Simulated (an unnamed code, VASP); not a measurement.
**Ti3H in VASP and in the unnamed code**

File INCAR:

```
PREC = Accurate
ENCUT = 520
EDIFF = 1E-6
ISMEAR = 0
SIGMA = 0.1
LREAL = False
LASPH = True
NELM = 60
ALGO = Normal
ISIF = 2
LWAVE = False
LCHARG = True
LDIPOL = True
IDIPOL = 3
DIPOL = 0.5 0.5 0.318
GGA = PE
LELF = True
LVHAR = True
LVACPOTAV = True
NBANDS = 47
```

Contents of KPOINTS:

```
regular mesh
0
Gamma
  6 6 1
```

POSCAR

```
Ti3H
1.0
    4.6037402164      0.0000000000      0.0000000000
   -2.3018701082      3.9869559799      0.0000000000
    0.0000000000      0.0000000000     22.4968206792
Ti H
6 2
Direct
    0.6666666667      0.3333333333      0.1778029019
    0.3333333333      0.6666666667      0.2195747837
    0.0000000000      0.0000000000      0.2613466656
    0.6666666667      0.3333333333      0.2980472718
    0.3333333333      0.6666666667      0.3304570052
    0.0000000000      0.0000000000      0.3776898434
    0.4185444916      1.0000000000      0.4403653663
    0.5814555084      1.0000000000      0.4403653663
```

Input for the unnamed code:

```yaml
crystal:
  lattice:
    - [4.6037402164, 0.0, 0.0]
    - [-2.3018701082, 3.9869559799, 0.0]
    - [0.0, 0.0, 22.4968206792]
  atoms:
    - { symbol: Ti, position: [0.6666666667, 0.3333333333, 0.1778029019] }
    - { symbol: Ti, position: [0.3333333333, 0.6666666667, 0.2195747837] }
    - { symbol: Ti, position: [0.0, 0.0, 0.2613466656] }
    - { symbol: Ti, position: [0.6666666667, 0.3333333333, 0.2980472718] }
    - { symbol: Ti, position: [0.3333333333, 0.6666666667, 0.3304570052] }
    - { symbol: Ti, position: [0.0, 0.0, 0.3776898434] }
    - { symbol: H, position: [0.4185444916, 1.0, 0.4403653663] }
    - { symbol: H, position: [0.5814555084, 1.0, 0.4403653663] }
basis:
  ecutwfc: 420
kpoints:
  mp_grid: { grid: [6, 6, 1] }
hamiltonian:
  xc: pbe
  pseudopotentials: { kind: paw, paw: { folder: soft_1 } }
scf:
  occupations: { method: gaussian, width: 0.1 }
output:
  forces: true
  eigenvalues: true
efield:
  axis: 3
  dipole_correction: true
  ramp_width: 0.04
```

Alike in both runs: task single point; functional PBE; k mesh 6 × 6 × 1; occupations gaussian, width 0.1 eV; no spin polarisation.

|  | VASP | unnamed code |
| --- | --- | --- |
| version | VASP 6.6.1 | unnamed code |
| potentials or method | VASP PAW PBE potentials, release 64 (Ti_sv, H) | scalar-relativistic, plane waves, PAW |
| plane-wave cutoff (eV) | 520 | 420 |
| valence electrons in the cell | 74 | 74 |

VASP gave:

* gap on the k mesh at the Fermi level (eV): none
* rms of the force components (eV/Å): 0.286
* work function, face that differs most (eV): 3.45

Problem. What did the unnamed code give for the same quantities?

Solution. gap on the k mesh at the Fermi level (eV): none; rms of the force components (eV/Å): 0.290; work function, face that differs most (eV): 3.45.

Atom by atom the forces differ by 0.009 eV/Å (rms over components). A gap of «none» marks a metal or a gap that the smearing closes.

Time and hardware:

- unnamed code: 43 s of wall time on 1 thread of an Arm Neoverse V1, started by `dft run input.yaml --threads 1 --pin off --max-ram 3072MiB --backend cpu --events-out ev --progress --plain --runs-dir out`.

Each run was timed once on a shared host, so it is rough. A time includes anything else that the run computed. The unnamed code was a development build.
